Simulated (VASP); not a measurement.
Set up this calculation in VASP 6.6.1, as the native input.

```yaml
Task: single point
Functional: PBEsol
Potentials_or_basis: VASP PAW PBE potentials, release 64 (Ni, O)
Cutoff: 520 eV
k_mesh: 12 × 12 × 12
Occupations: gaussian, width 0.02 eV
Spin: no spin polarisation
Dipole_correction: no
Further_INCAR_settings: ALGO = Normal; EDIFF = 1e-06; NBANDS = 18
```

The structure of NiO2 lies in POSCAR:

```
NiO2
1.0
    1.3920106568      0.8036777274      7.1859895338
   -1.3920106568      0.8036777274      7.1859895338
    0.0000000000     -1.6073554549      7.1859895338
Ni O
1 2
Direct
    0.0000000000      0.0000000000      0.0000000000
    0.6233861160      0.6233861160      0.6233861160
    0.3766138840      0.3766138840      0.3766138840
```

One way to write it, as run:

INCAR

```
PREC = Accurate ; ENCUT = 520
EDIFF = 1E-6 ; ISMEAR = 0
SIGMA = 0.02 ; LREAL = F
LASPH = T ; NELM = 60
ALGO = Normal ; ISIF = 2
LWAVE = F ; LCHARG = F
GGA = PS ; NBANDS = 18
```

KPOINTS

```
regular mesh
0
Gamma
  12 12 12
```

Potentials or basis: VASP PAW PBE potentials, release 64 (Ni, O).

Launch:

```console
$ cat potpaw_PBE.64/Ni/POTCAR potpaw_PBE.64/O/POTCAR > POTCAR
$ mpirun -np 1 vasp_std > vasp.out
```

Results of the run:

| Item | Value |
| --- | --- |
| Pressure | 0.4 GPa |
| Largest force | 0.066 eV/Å |
| Band gap on the k mesh | 1.27 eV (least direct gap 1.50 eV) |

Caveat: the PAW data sets were made with another functional, which shifts forces and pressure a little; the run has no spin polarisation.

It took 26 min on 1 thread of Intel(R) Xeon(R) Platinum 8259CL CPU @ 2.50GHz (Skylake/Cascade Lake), on a shared host, peak memory 0.5 GiB.
